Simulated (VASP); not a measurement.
# MoN2 (R3m) in VASP: relaxation of shape and atoms at fixed volume with PBE+D3(BJ)

Aim: the relaxation of shape and atoms at fixed volume of MoN2 with PBE+D3(BJ).

All numbers are computed with VASP 6.6.1; they aren't measurements. Logs are shortened: lines on timing, memory, paths and dates and some standing lists are left out, and cuts for length are marked.

## 1. The cell of the first run

The structure is trigonal, space group R3m (No. 160). Conventional cell: a = 3.032 Å, b = 3.032 Å, c = 11.162 Å, α = 90.00°, β = 90.00°, γ = 120.00°. Mo (site symmetry 3m) has 7 N at 1.94 to 2.54 Å within 2.6 Å. N (site symmetry 3m) has 4 N at 2.03 to 2.44 Å and 4 Mo at 2.11 to 2.54 Å within 2.7 Å. N (site symmetry 3m) has 3 Mo at 1.94 Å and 4 N at 2.03 to 2.44 Å within 2.6 Å.

## 2. Relaxation of shape and atoms at fixed volume, PBE+D3(BJ) (9.88 Å³/atom)

The input, INCAR:

```
SYSTEM = MoN2
PREC = Accurate
ENCUT = 600
EDIFF = 1E-7
ISMEAR = 1
SIGMA = 0.2
LREAL = .FALSE.
LASPH = .TRUE.
NELM = 120
ALGO = Normal
ISIF = 4
LWAVE = .FALSE.
LCHARG = .FALSE.
GGA = PE
IVDW = 12
IBRION = 2
NSW = 50
EDIFFG = -0.01
GGA_COMPAT = .FALSE.
NELMIN = 4
```

The input, KPOINTS:

```
regular mesh
0
G
  18 18 18
  0 0 0
```

The input, POSCAR:

```
MoN2
1.0
    1.5161789338      0.8753663143      3.7205444097
   -1.5161789338      0.8753663143      3.7205444097
    0.0000000000     -1.7507326323      3.7205444089
Mo N
1 2
Direct
    1.0079724256      0.0079724256      0.0079724256
    0.2352399460      0.2352399460      0.2352399460
    0.4167876284      0.4167876284      0.4167876284
```

Potentials or basis: VASP PAW PBE potentials, release 64 (Mo_sv, N).

Command:

```console
$ cat potpaw_PBE.64/Mo_sv/POTCAR potpaw_PBE.64/N/POTCAR > POTCAR
$ mpirun -np 1 vasp_std > vasp.out
```

OUTCAR:

```text
SYSTEM = MoN2
   PREC = Accurate
   ENCUT = 600
   EDIFF = 1E-7
   ISMEAR = 1
   LREAL = .FALSE.
   LASPH = .TRUE.
   NELM = 120
   ISIF = 4
   GGA = PE
   IVDW = 12
   IBRION = 2
   NSW = 50
   EDIFFG = -0.01
   NELMIN = 4
 IVDW          = 12

 ion  position               nearest neighbor table
   1  0.008  0.008  0.008-   3 1.94   3 1.94   3 1.94   2 2.11   2 2.11   2 2.11   2 2.54
   2  0.235  0.235  0.235-   1 2.11   1 2.11   1 2.11   1 2.54
   3  0.417  0.417  0.417-   1 1.94   1 1.94   1 1.94

  LATTYP: Found a trigonal (rhomboedric) cell.
 ALAT       =     4.1118749310
 COS(alpha) =     0.7280737591

  Lattice vectors:

 A1 = (   1.5161789338,   0.8753663143,   3.7205444097)
 A2 = (  -1.5161789338,   0.8753663143,   3.7205444097)
 A3 = (   0.0000000000,  -1.7507326323,   3.7205444089)

Analysis of symmetry for initial positions (statically):
=====================================================================
 Subroutine PRICEL returns:
 Original cell was already a primitive cell.

 Routine SETGRP: Setting up the symmetry group for a
 trigonal (rhombohedral) supercell.

 Subroutine GETGRP returns: Found  6 space group operations
 (whereof  6 operations were pure point group operations)
 out of a pool of 12 trial point group operations.

The static configuration has the point symmetry C_3v.

Analysis of symmetry for dynamics (positions and initial velocities):
=====================================================================
 Subroutine PRICEL returns:
 Original cell was already a primitive cell.

 Routine SETGRP: Setting up the symmetry group for a
 trigonal (rhombohedral) supercell.

 Subroutine GETGRP returns: Found  6 space group operations
 (whereof  6 operations were pure point group operations)
 out of a pool of 12 trial point group operations.

The dynamic configuration has the point symmetry C_3v.

 Subroutine INISYM returns: Found  6 space group operations
 (whereof  6 operations are pure point group operations),
 and found     1 'primitive' translations

----------------------------------------------------------------------------------------

                                     Primitive cell

  volume of cell :      29.6277

  direct lattice vectors                    reciprocal lattice vectors
     1.516178934  0.875366314  3.720544410     0.329776380  0.190396482  0.089592623
    -1.516178934  0.875366314  3.720544410    -0.329776380  0.190396482  0.089592623
     0.000000000 -1.750732632  3.720544409     0.000000000 -0.380792963  0.089592623

  length of vectors
     4.111874931  4.111874931  4.111874931     0.391190643  0.391190643  0.391190643

  position of ions in fractional coordinates (direct lattice)
     0.007972426  0.007972426  0.007972426
     0.235239946  0.235239946  0.235239946
     0.416787628  0.416787628  0.416787628

  ion indices of the primitive-cell ions
   primitive index   ion index
                 1           1
                 2           2
                 3           3

----------------------------------------------------------------------------------------

 KPOINTS: regular mesh

Automatic generation of k-mesh.
 Grid dimensions read from file:
 generate k-points for:   18   18   18

 Generating k-lattice:

  Cartesian coordinates                     Fractional coordinates (reciprocal lattice)
     0.018320910  0.010577582  0.004977368     0.055555556  0.000000000 -0.000000000
    -0.018320910  0.010577582  0.004977368     0.000000000  0.055555556 -0.000000000
     0.000000000 -0.021155165  0.004977368    -0.000000000 -0.000000000  0.055555556

  Length of vectors
     0.021732813  0.021732813  0.021732813

  Shift w.r.t. Gamma in fractional coordinates (k-lattice)
     0.000000000  0.000000000  0.000000000

 Subroutine IBZKPT returns following result:
 ===========================================

 Found    580 irreducible k-points:

 Following reciprocal coordinates:
            Coordinates               Weight
  0.000000  0.000000  0.000000      1.000000
  0.055556  0.000000  0.000000      6.000000
  0.111111  0.000000  0.000000      6.000000
  0.166667  0.000000  0.000000      6.000000
  0.222222 -0.000000  0.000000      6.000000
  0.277778  0.000000  0.000000      6.000000
[... 16 lines left out ...]
 -0.277778  0.055556  0.000000     12.000000
 -0.222222  0.055556  0.000000     12.000000
 [... further k-points ...]
   k-points           NKPTS =    580   k-points in BZ     NKDIM =    580   number of bands    NBANDS=     16
   number of dos      NEDOS =    301   number of ions     NIONS =      3
   total plane-waves  NPLWV =  46656
   dimension x,y,z NGX =    36 NGY =   36 NGZ =   36
   dimension x,y,z NGXF=    72 NGYF=   72 NGZF=   72
   ions per type =               1   2
   NGX,Y,Z   is equivalent  to a cutoff of  14.56, 14.56, 14.56 a.u.
   NGXF,Y,Z  is equivalent  to a cutoff of  29.11, 29.11, 29.11 a.u.
 SYSTEM =  MoN2
   PREC   = accura    normal or accurate (medium, high low for compatibility)
   ISTART =      0    job   : 0-new  1-cont  2-samecut
   ICHARG =      2    charge: 1-file 2-atom 10-const
   ISPIN  =      1    spin polarized calculation?
   LNONCOLLINEAR =      F non collinear calculations
   LSORBIT =      F    spin-orbit coupling
   LASPH  =      T    aspherical Exc in radial PAW
   ENCUT  =  600.0 eV  44.10 Ry    6.64 a.u.   8.21  8.21  8.21*2*pi/ulx,y,z
   NELM   =    120;   NELMIN=  4; NELMDL= -5     # of ELM steps
   EDIFF  = 0.1E-06   stopping-criterion for ELM
   LREAL  =      F    real-space projection
   EDIFFG = -.1E-01   stopping-criterion for IOM
   NSW    =     50    number of steps for IOM
   IBRION =      2    ionic relax: 0-MD 1-quasi-New 2-CG
   NFREE  =      1    steps in history (QN), initial steepest desc. (CG)
   ISIF   =      4    stress and relaxation
   ISYM   =      2    0-nonsym 1-usesym 2-fastsym
   POTIM  = 0.5000    time-step for ionic-motion
   TEBEG  =    0.0;   TEEND  =   0.0 temperature during run
   PSTRESS=    0.0 pullay stress
   NELECT =      24.0000    total number of electrons
   NUPDOWN=      -1.0000    fix difference up-down
   EMIN   =  10.00;   EMAX   =-10.00  energy-range for DOS
   EFERMI =   0.00;   METHOD = LEGACY
   ISMEAR =     1;   SIGMA  =   0.20  broadening in eV -4-tet -1-fermi 0-gaus
   EFERMI_NEDOS =   21; number of points for ismear=-14 and -15
   IALGO  =     38    algorithm
   IMIX   =      4    mixing-type and parameters
     AMIX     =   0.40;   BMIX     =  1.00
     AMIX_MAG =   1.60;   BMIX_MAG =  1.00
  volume/ion in A,a.u.               =       9.88        66.65
  Fermi-wavevector in a.u.,A,eV,Ry     =   1.526087  2.883886 31.687165  2.328941
  Thomas-Fermi vector in A             =   2.634168
   LORBIT       =      0    0 simple, 1 ext, 2 COOP (PROOUT), +10 PAW based schemes
   GGA     = PE    functional components
   LHFCALC =     F    Hartree Fock is set to
   AEXX    =    0.0000 exact exchange contribution
   IVDW    =    12    specifies the selected vdW correction
   LEPSILON=     F    determine dielectric tensor
   LRPA    =     F    only Hartree local field effects (RPA)
 conjugate gradient relaxation of ions
 non-spin polarized calculation
 Methfessel and Paxton  Order N= 1 SIGMA  =   0.20
  energy-cutoff  :      600.00
  volume of cell :       29.63
 maximum number of plane-waves:      1004
 NGX is ok and might be reduce to    36
   NGX = 17   NGY = 17   NGZ = 17

--------------------------------------- Ionic step        1  -------------------------------------------

 number of electron      24.0000000 magnetization

 Free energy of the ion-electron system (eV)
  ---------------------------------------------------
  ext. energy  EPLUGINS =         0.00000000
  ---------------------------------------------------
  free energy    TOTEN  =       -26.12924678 eV

  energy without entropy =      -26.12909145  energy(sigma->0) =      -26.12919500

------------------------ aborting loop because EDIFF is reached ----------------------------------------

 Edisp (eV)   -0.97350

 E8    (eV) :    -0.3793

  FORCE on cell =-STRESS in cart. coord.  units (eV):
  Direction    XX          YY          ZZ          XY          YZ          ZX
  --------------------------------------------------------------------------------------
  -------------------------------------------------------------------------------------
  Total       2.97699     2.97699     2.43649     0.00000     0.00000     0.00000
  in kB     160.98666   160.98666   131.75803     0.00000     0.00000     0.00000
  external pressure =      151.24 kB  Pullay stress =        0.00 kB

 VOLUME and BASIS-vectors are now :
 -----------------------------------------------------------------------------
  energy-cutoff  :      600.00
  volume of cell :       29.63
      direct lattice vectors                 reciprocal lattice vectors
     1.516178934  0.875366314  3.720544410     0.329776380  0.190396482  0.089592623
    -1.516178934  0.875366314  3.720544410    -0.329776380  0.190396482  0.089592623
     0.000000000 -1.750732632  3.720544409     0.000000000 -0.380792963  0.089592623
[... 165 lines left out ...]
 POSITION                                       TOTAL-FORCE (eV/Angst)
 -----------------------------------------------------------------------------------
      0.00000     -0.00000      0.09020         0.000000      0.000000     -0.030455
      0.00000     -0.00000      2.57999         0.000000     -0.000000      0.042201
      0.00000     -0.00000      4.63701         0.000000      0.000000     -0.011746
 -----------------------------------------------------------------------------------
    total drift:                                0.000000      0.000000      0.000126

  FREE ENERGIE OF THE ION-ELECTRON SYSTEM (eV)
  ---------------------------------------------------
  free  energy   TOTEN  =       -27.1161348733 eV

  energy  without entropy=      -27.1161904928  energy(sigma->0) =      -27.11615341

--------------------------------------- Ionic step        6  -------------------------------------------

 number of electron      24.0000000 magnetization

 Free energy of the ion-electron system (eV)
  ---------------------------------------------------
  ext. energy  EPLUGINS =         0.00000000
  ---------------------------------------------------
  free energy    TOTEN  =       -26.14257434 eV

  energy without entropy =      -26.14254423  energy(sigma->0) =      -26.14256430

 E-fermi :   9.8374     XC(G=0): -12.7409

 val. band max:        9.8296520427   @ k =  -0.1667  -0.2222   0.1111
 cond. band min:       9.8417981209   @ k =  -0.3333   0.3889   0.1667
 fundamental gap:      0.0121460782
 Fermi energy:         9.8373712344

 k-point     1 :       0.0000    0.0000    0.0000
  band No.  band energies     occupation
      1     -52.3436      2.00000
      2     -26.4053      2.00000
      3     -26.2644      2.00000
      4     -26.2644      2.00000
      5      -8.0499      2.00000
      6      -2.3263      2.00000
[... 8 lines left out ...]
     15      12.4790     -0.00000
     16      14.6630      0.00000
[... 419 lines left out ...]
 k-point    24 :      -0.2222    0.0556    0.0000
  band No.  band energies     occupation
      1     -52.3049      2.00000
      2     -26.6344      2.00000
      3     -26.3494      2.00000
      4     -26.3468      2.00000
      5      -7.1473      2.00000
      6      -3.0753      2.00000
[... 8 lines left out ...]
     15      13.4059     -0.00000
     16      14.2527      0.00000

 [... further k-points ...]

------------------------ aborting loop because EDIFF is reached ----------------------------------------

 Edisp (eV)   -0.97379

 E8    (eV) :    -0.3795

  FORCE on cell =-STRESS in cart. coord.  units (eV):
  Direction    XX          YY          ZZ          XY          YZ          ZX
  --------------------------------------------------------------------------------------
  -------------------------------------------------------------------------------------
  Total       2.01219     2.01219     2.02303     0.00000    -0.00000     0.00000
  in kB     108.81343   108.81343   109.39939     0.00000    -0.00000     0.00000
  external pressure =      109.01 kB  Pullay stress =        0.00 kB

 VOLUME and BASIS-vectors are now :
 -----------------------------------------------------------------------------
  energy-cutoff  :      600.00
  volume of cell :       29.63
      direct lattice vectors                 reciprocal lattice vectors
     1.524219068  0.880008288  3.681396784     0.328036836  0.189392155  0.090545343
    -1.524219068  0.880008288  3.681396784    -0.328036836  0.189392155  0.090545343
     0.000000000 -1.760016579  3.681396783     0.000000000 -0.378784311  0.090545343

 POSITION                                       TOTAL-FORCE (eV/Angst)
 -----------------------------------------------------------------------------------
      0.00000     -0.00000      0.09001         0.000000     -0.000000      0.000118
      0.00000     -0.00000      2.57440         0.000000      0.000000     -0.001611
      0.00000     -0.00000      4.62476         0.000000     -0.000000      0.001493
 -----------------------------------------------------------------------------------
    total drift:                                0.000000      0.000000      0.000071

  FREE ENERGIE OF THE ION-ELECTRON SYSTEM (eV)
  ---------------------------------------------------
  free  energy   TOTEN  =       -27.1163595517 eV

  energy  without entropy=      -27.1163294427  energy(sigma->0) =      -27.11634952

 reached required accuracy - stopping structural energy minimisation
```

It took 39 min on 1 thread of Intel Xeon 6975P-C (Granite Rapids), shared host; peak memory 0.49 GiB.

What came out:

```yaml
Free_energy: -27.1164 eV
Energy_gained_by_relaxing: 4.5 meV/atom
Ionic_steps: 6
Pressure_after_relaxing: 10.9 GPa
Band_gap_on_the_k_mesh: zero (bands 12 and 13 overlap by 3.11 eV)
Dispersion_energy_per_atom: -0.325 eV
```

Step by step:
| step | energy change (eV) | largest force (eV/Å) | pressure (GPa) | volume (Å³) |
| --- | --- | --- | --- | --- |
| 1 | 0.0000 | 0.5578 | 15.12 | 29.63 |
| 2 | -0.0119 | 0.1936 | 10.83 | 29.63 |
| 3 | -0.0121 | 0.1586 | 11.27 | 29.63 |
| 4 | -0.0134 | 0.0241 | 10.99 | 29.63 |
| 5 | -0.0134 | 0.0422 | 10.95 | 29.63 |
| 6 | -0.0136 | 0.0016 | 10.90 | 29.63 |

Final structure:
```
CELL_PARAMETERS angstrom
1.52422 0.88001 3.68140
-1.52422 0.88001 3.68140
0.00000 -1.76002 3.68140
ATOMIC_POSITIONS crystal
Mo 0.00815 0.00815 0.00815
N 0.23310 0.23310 0.23310
N 0.41875 0.41875 0.41875
```
